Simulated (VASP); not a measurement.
# Fe (Fm-3m) in VASP: a series of runs, part 2 of 2

VASP 6.6.1.

**3. Single point, PBE, collinear spin, antiferromagnetic start**

Input file INCAR:

```
ALGO     = Normal         # electronic algorithm
EDIFF    = 1E-7           # SCF threshold, eV
ENCUT    = 520            # plane-wave cutoff, eV
GGA      = PE             # functional
ISIF     = 2              # what is computed and relaxed
ISMEAR   = 0              # smearing method
ISPIN    = 2              # spin polarisation
LASPH    = T              # aspherical terms in the spheres
LCHARG   = T              # write CHGCAR
LELF     = T              # ELF
LMAXMIX  = 4              # l up to which the mixer works
LORBIT   = 11             # projections on sites
LREAL    = F              # projectors in reciprocal space
LVHAR    = T            
LWAVE    = F              # write WAVECAR
MAGMOM   = 2.5 -2.5       # initial moments
NBANDS   = 19             # bands
NELM     = 150            # most SCF steps
PREC     = Accurate       # precision mode
SIGMA    = 0.05           # smearing width, eV
```

Input file KPOINTS:

```
k-points
0
Gamma
  20 20 10
```

Input file POSCAR:

```
Fe
1.0
    0.0000000000      1.8202118813      1.8202118813
    3.6404237626      1.8202118813      1.8202118813
    3.6404237626      3.6404237626      0.0000000000
Fe
2
Direct
    0.0000000000      0.0000000000      0.0000000000
    0.0000000000      0.0000000000      0.5000000000
```

Potentials or basis: VASP PAW PBE potentials, release 64 (Fe).

On the command line:

```bash
cat potpaw_PBE.64/Fe/POTCAR > POTCAR
mpirun -np 1 vasp_std > vasp.out
```

OUTCAR:

```text
EDIFF = 1E-7
   ENCUT = 520
   GGA = PE
   ISIF = 2
   ISMEAR = 0
   ISPIN = 2
   LASPH = T
   LORBIT = 11
   LREAL = F
   NELM = 150
   PREC = Accurate

 ion  position               nearest neighbor table
   1  0.000  0.000  0.000-   2 2.57   2 2.57   2 2.57   2 2.57   2 2.57   2 2.57   2 2.57   2 2.57

   2  0.000  0.000  0.500-   1 2.57   1 2.57   1 2.57   1 2.57   1 2.57   1 2.57   1 2.57   1 2.57

  LATTYP: Found a simple tetragonal cell.
 ALAT       =     2.5741683289
 C/A-ratio  =     1.4142135624

  Lattice vectors:

 A1 = (   0.0000000000,  -1.8202118813,   1.8202118813)
 A2 = (   0.0000000000,  -1.8202118813,  -1.8202118813)
 A3 = (   3.6404237626,   0.0000000000,   0.0000000000)

Analysis of symmetry for initial positions (statically):
=====================================================================
 Subroutine PRICEL returns following result:

  LATTYP: Found a face centered cubic cell.
 ALAT       =     3.6404237626
[... 12 lines left out ...]
 Subroutine GETGRP returns: Found 16 space group operations
 (whereof 16 operations were pure point group operations)
 out of a pool of 16 trial point group operations.

The static configuration has the point symmetry D_4h.

Analysis of symmetry for dynamics (positions and initial velocities):
=====================================================================
 Subroutine PRICEL returns following result:

  LATTYP: Found a face centered cubic cell.
 ALAT       =     3.6404237626
[... 12 lines left out ...]
 Subroutine GETGRP returns: Found 16 space group operations
 (whereof 16 operations were pure point group operations)
 out of a pool of 16 trial point group operations.

The dynamic configuration has the point symmetry D_4h.

Analysis of structural, dynamic, and magnetic symmetry:
=====================================================================
 Subroutine PRICEL returns following result:

  LATTYP: Found a face centered cubic cell.
 ALAT       =     3.6404237626
[... 12 lines left out ...]
 Subroutine GETGRP returns: Found 16 space group operations
 (whereof 16 operations were pure point group operations)
 out of a pool of 16 trial point group operations.

The overall configuration has the point symmetry D_4h.

 Subroutine INISYM returns: Found 16 space group operations
 (whereof 16 operations are pure point group operations),
 and found     2 'primitive' translations

----------------------------------------------------------------------------------------

                                     Primitive cell

  volume of cell :      12.0613

  direct lattice vectors                    reciprocal lattice vectors
    -1.820211881  1.820211881  0.000000000    -0.274693295  0.274693295 -0.274693295
    -1.820211881  0.000000000  1.820211881    -0.274693295 -0.274693295  0.274693295
     0.000000000  1.820211881  1.820211881     0.274693295  0.274693295  0.274693295

  length of vectors
     2.574168329  2.574168329  2.574168329     0.475782744  0.475782744  0.475782744

  position of ions in fractional coordinates (direct lattice)
     0.000000000  0.000000000  0.000000000

  ion indices of the primitive-cell ions
   primitive index   ion index
                 1           1

[... 63 lines left out ...]
   ISTART =      0    job   : 0-new  1-cont  2-samecut
   ICHARG =      2    charge: 1-file 2-atom 10-const
   ISPIN  =      2    spin polarized calculation?
   LNONCOLLINEAR =      F non collinear calculations
   LSORBIT =      F    spin-orbit coupling
   LASPH  =      T    aspherical Exc in radial PAW
   ENCUT  =  520.0 eV  38.22 Ry    6.18 a.u.   4.79  8.29  9.57*2*pi/ulx,y,z
   NELM   =    150;   NELMIN=  2; NELMDL= -5     # of ELM steps
   EDIFF  = 0.1E-06   stopping-criterion for ELM
   LREAL  =      F    real-space projection
   EDIFFG = 0.1E-05   stopping-criterion for IOM
   NSW    =      0    number of steps for IOM
   IBRION =     -1    ionic relax: 0-MD 1-quasi-New 2-CG
   NFREE  =      0    steps in history (QN), initial steepest desc. (CG)
   ISIF   =      2    stress and relaxation
   ISYM   =      2    0-nonsym 1-usesym 2-fastsym
   POTIM  = 0.5000    time-step for ionic-motion
   TEBEG  =    0.0;   TEEND  =   0.0 temperature during run
   PSTRESS=    0.0 pullay stress
   NELECT =      16.0000    total number of electrons
   NUPDOWN=      -1.0000    fix difference up-down
   EMIN   =  10.00;   EMAX   =-10.00  energy-range for DOS
   EFERMI =   0.00;   METHOD = LEGACY
   ISMEAR =     0;   SIGMA  =   0.05  broadening in eV -4-tet -1-fermi 0-gaus
   EFERMI_NEDOS =   21; number of points for ismear=-14 and -15
   IALGO  =     38    algorithm
   IMIX   =      4    mixing-type and parameters
     AMIX     =   0.40;   BMIX     =  1.00
     AMIX_MAG =   1.60;   BMIX_MAG =  1.00
  volume/ion in A,a.u.               =      12.06        81.39
  Fermi-wavevector in a.u.,A,eV,Ry     =   1.427709  2.697978 27.733457  2.038352
  Thomas-Fermi vector in A             =   2.547849
   LORBIT       =     11    0 simple, 1 ext, 2 COOP (PROOUT), +10 PAW based schemes
   GGA     = PE    functional components
   LHFCALC =     F    Hartree Fock is set to
   AEXX    =    0.0000 exact exchange contribution
   IVDW    =     0    specifies the selected vdW correction
   LEPSILON=     F    determine dielectric tensor
   LRPA    =     F    only Hartree local field effects (RPA)
 spin polarized calculation
 Gauss-broadening in eV      SIGMA  =   0.05
  energy-cutoff  :      520.00
  volume of cell :       24.12
 maximum number of plane-waves:       667
   NGX =  9   NGY = 17   NGZ = 19

 number of electron      16.0000008 magnetization      -0.0000000

 number of electron      16.0000008 magnetization       0.0000000

 Free energy of the ion-electron system (eV)
  ---------------------------------------------------
  ext. energy  EPLUGINS =         0.00000000
  ---------------------------------------------------
  free energy    TOTEN  =       -16.06948470 eV

  energy without entropy =      -16.06436502  energy(sigma->0) =      -16.06692486

 E-fermi :   5.5807     XC(G=0): -12.7993

 val. band max:        5.5807003133   @ k =  -0.3500   0.2500   0.0000
 cond. band min:       5.5808224061   @ k =  -0.2500   0.0500   0.0000
 fundamental gap:      0.0001220928
 Fermi energy:         5.5807410796

 spin component 1

 k-point     1 :       0.0000    0.0000    0.0000
  band No.  band energies     occupation
      1      -2.7907      1.00000
      2       1.0819      1.00000
      3       1.7523      1.00000
      4       3.5802      1.00000
      5       3.5802      1.00000
      6       4.1706      1.00000
[... 517 lines left out ...]
     18      28.0850      0.00000
     19      28.3931      0.00000

 [... further k-points ...]

 spin component 2

 k-point     1 :       0.0000    0.0000    0.0000
  band No.  band energies     occupation
      1      -2.7907      1.00000
      2       1.0819      1.00000
      3       1.7523      1.00000
      4       3.5802      1.00000
      5       3.5802      1.00000
      6       4.1706      1.00000
[... 517 lines left out ...]
     18      28.0850      0.00000
     19      28.3931      0.00000

 [... further k-points ...]

------------------------ aborting loop because EDIFF is reached ----------------------------------------

  FORCE on cell =-STRESS in cart. coord.  units (eV):
  Direction    XX          YY          ZZ          XY          YZ          ZX
  --------------------------------------------------------------------------------------
  -------------------------------------------------------------------------------------
  Total       -0.8946787     -3.0450711     -3.0450711     -0.0000000      0.0000000      0.0000000
  in kB      -59.4226258   -202.2470518   -202.2470518     -0.0000000      0.0000000      0.0000000
  external PRESSURE =    -154.6389098 kB  Pullay stress =       0.0000000 kB

 VOLUME and BASIS-vectors are now :
 -----------------------------------------------------------------------------
  energy-cutoff  :      520.00
  volume of cell :       24.12
      direct lattice vectors                 reciprocal lattice vectors
     0.000000000  1.820211881  1.820211881    -0.274693295  0.274693295  0.274693295
     3.640423763  1.820211881  1.820211881     0.274693295 -0.274693295  0.274693295
     3.640423763  3.640423763  0.000000000     0.000000000  0.274693295 -0.274693295

 POSITION                                       TOTAL-FORCE (eV/Angst)
 -----------------------------------------------------------------------------------
      0.00000      0.00000      0.00000        -0.000000     -0.000000      0.000000
      1.82021      1.82021      0.00000         0.000000      0.000000     -0.000000
 -----------------------------------------------------------------------------------
    total drift:                               -0.000000     -0.000000      0.000000

  FREE ENERGIE OF THE ION-ELECTRON SYSTEM (eV)
  ---------------------------------------------------
  free  energy   TOTEN  =       -16.0694846993 eV

  energy  without entropy=      -16.0643650244  energy(sigma->0) =      -16.06692486

 total charge

# of ion       s       p       d       tot
------------------------------------------
    1        0.470   0.503   6.169   7.142
    2        0.470   0.503   6.169   7.142
--------------------------------------------------
tot          0.939   1.006  12.339  14.284

 magnetization (x)

# of ion       s       p       d       tot
------------------------------------------
    1        0.024   0.038   1.939   2.002
    2       -0.024  -0.038  -1.939  -2.002
--------------------------------------------------
tot          0.000   0.000   0.000   0.000
```

It took 9.3 min on 1 thread of Intel Xeon Platinum 8488C (Sapphire Rapids), shared host; peak memory 0.37 GiB.

Results:

```
Free energy                                           : -16.0695 eV
Pressure                                              : -15.5 GPa
Band gap on the k mesh                                : zero (filled and empty bands overlap)
Net moment                                            : 0.00 μB per cell
Site moments                                          : Fe +2.00, -2.00 μB
Valence electrons inside the program's atomic spheres : Fe 7.14
```

Stress tensor (GPa, compression positive):
```
 -5.94   0.00   0.00
  0.00 -20.22   0.00
  0.00   0.00 -20.22
```

Levels at points of the mesh, in eV from the Fermi level:
Spin up:
| k point | band 4 | band 5 | band 6 | band 7 | band 8 | band 9 | band 10 | band 11 | band 12 | band 13 |
| --- | --- | --- | --- | --- | --- | --- | --- | --- | --- | --- |
| (0.00, 0.00, 0.00) | -2.00 | -2.00 | -1.41 | -1.24 | -0.28 | 1.03 | 1.03 | 1.41 | 2.42 | 9.67 |
| (0.50, 0.00, 0.00) | -2.33 | -1.90 | -1.09 | -0.24 | -0.19 | 0.03 | 0.90 | 0.96 | 1.08 | 6.50 |
| (0.50, 0.50, 0.00) | -3.86 | -0.08 | 0.06 | 0.83 | 0.83 | 0.99 | 1.50 | 2.44 | 2.44 | 9.62 |
| (0.00, 0.00, 0.50) | -2.97 | -2.04 | -1.67 | -1.42 | -1.37 | 0.31 | 0.59 | 1.25 | 2.63 | 11.40 |
| (0.50, 0.00, 0.50) | -2.52 | -1.72 | -1.72 | -1.55 | -0.08 | 0.49 | 1.50 | 7.80 | 7.80 | 7.97 |
| (0.00, 0.50, 0.50) | -2.07 | -2.04 | -1.64 | -1.64 | -1.19 | -0.28 | 0.30 | 0.30 | 1.34 | 18.29 |
Spin down:
```csv
k point,band 4,band 5,band 6,band 7,band 8,band 9,band 10,band 11,band 12,band 13
"(0.00, 0.00, 0.00)",-2.00,-2.00,-1.41,-1.24,-0.28,1.03,1.03,1.41,2.42,9.67
"(0.50, 0.00, 0.00)",-2.33,-1.90,-1.09,-0.24,-0.19,0.03,0.90,0.96,1.08,6.50
"(0.50, 0.50, 0.00)",-3.86,-0.08,0.06,0.83,0.83,0.99,1.50,2.44,2.44,9.62
"(0.00, 0.00, 0.50)",-2.97,-2.04,-1.67,-1.42,-1.37,0.31,0.59,1.25,2.63,11.40
"(0.50, 0.00, 0.50)",-2.52,-1.72,-1.72,-1.55,-0.08,0.49,1.50,7.80,7.80,7.97
"(0.00, 0.50, 0.50)",-2.07,-2.04,-1.64,-1.64,-1.19,-0.28,0.30,0.30,1.34,18.29
```

Caveat: the stress differs along the axes, from -20 to -6 GPa; the antiferromagnetic order is the one typed at the start, and another may lie lower.
